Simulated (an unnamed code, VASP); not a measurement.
**BiB26P27: VASP beside the unnamed code**

```
Bi B P
1.0
     0.00000    6.80700    6.80700
     6.80700    0.00000    6.80700
     6.80700    6.80700    0.00000
Bi B P
1 26 27
Direct
  0.00000 0.00000 0.00000
  0.99888 0.99888 0.34033
  0.99888 0.99888 0.66191
  0.99888 0.34033 0.99888
  0.99914 0.33362 0.33362
  0.99888 0.34033 0.66191
  0.99888 0.66191 0.99888
  0.99888 0.66191 0.34033
  0.99995 0.66668 0.66668
  0.34033 0.99888 0.99888
  0.33362 0.99914 0.33362
  0.34033 0.99888 0.66191
  0.33362 0.33362 0.99914
  0.33362 0.33362 0.33362
  0.33361 0.33361 0.66639
  0.34033 0.66191 0.99888
  0.33361 0.66639 0.33361
  0.33361 0.66639 0.66639
  0.66191 0.99888 0.99888
  0.66191 0.99888 0.34033
  0.66668 0.99995 0.66668
  0.66191 0.34033 0.99888
  0.66639 0.33361 0.33361
  0.66639 0.33361 0.66639
  0.66668 0.66668 0.99995
  0.66639 0.66639 0.33361
  0.66668 0.66668 0.66668
  0.10334 0.10334 0.10334
  0.08256 0.08256 0.41744
  0.10334 0.10334 0.68999
  0.08256 0.41744 0.08256
  0.08256 0.41744 0.41744
  0.08380 0.41660 0.74980
  0.10334 0.68999 0.10334
  0.08380 0.74980 0.41660
  0.08380 0.74980 0.74980
  0.41744 0.08256 0.08256
  0.41744 0.08256 0.41744
  0.41660 0.08380 0.74980
  0.41744 0.41744 0.08256
  0.41667 0.41667 0.41667
  0.41667 0.41667 0.74998
  0.41660 0.74980 0.08380
  0.41667 0.74998 0.41667
  0.41660 0.74980 0.74980
  0.68999 0.10334 0.10334
  0.74980 0.08380 0.41660
  0.74980 0.08380 0.74980
  0.74980 0.41660 0.08380
  0.74998 0.41667 0.41667
  0.74980 0.41660 0.74980
  0.74980 0.74980 0.08380
  0.74980 0.74980 0.41660
  0.75000 0.75000 0.75000
```

Alike in both runs: functional PBE; k mesh 3 × 3 × 3; occupations fermi-dirac, width 0.01 eV; no spin polarisation.

The unnamed code relaxed the structure, and its values are those at the end. VASP's run is a single point on that final structure, the one shown.

|  | VASP | unnamed code |
| --- | --- | --- |
| version | VASP 6.6.1 | unnamed code |
| potentials or method | VASP PAW PBE potentials, release 64 (Bi_d, B, P) | plane-wave PAW, scalar-relativistic |
| plane-wave cutoff (eV) | 520 | 420 |
| valence electrons in the cell | 228 | 228 |

The unnamed code gave:

```
pressure (GPa)                     : 7.6
rms of the force components (eV/Å) : 0.004
```

Problem. Estimate VASP's values.

Solution. Pressure (GPa): 7.4; rms of the force components (eV/Å): 0.004.

The unnamed code's warnings: stress scf threshold loose.

Spin-orbit coupling is off throughout.

Cost of the runs:

|  | VASP | unnamed code |
| --- | --- | --- |
| wall time | not given | 5.8 min |
| run on | 1 core | 1 thread |
| processor | Intel Xeon (Emerald Rapids) | Arm Neoverse V2 |
| launch command | `mpirun -np 1 vasp_std > vasp.out` | `dft run input.yaml --threads 1 --pin off --max-ram 3072MiB --backend cpu --events-out ev --progress --plain --runs-dir out` |

Each time is that of a single run on a shared host, so it is rough. The unnamed code's time covers its whole relaxation, of 6 steps. The unnamed code was a development build. These times show the scale of the cost.
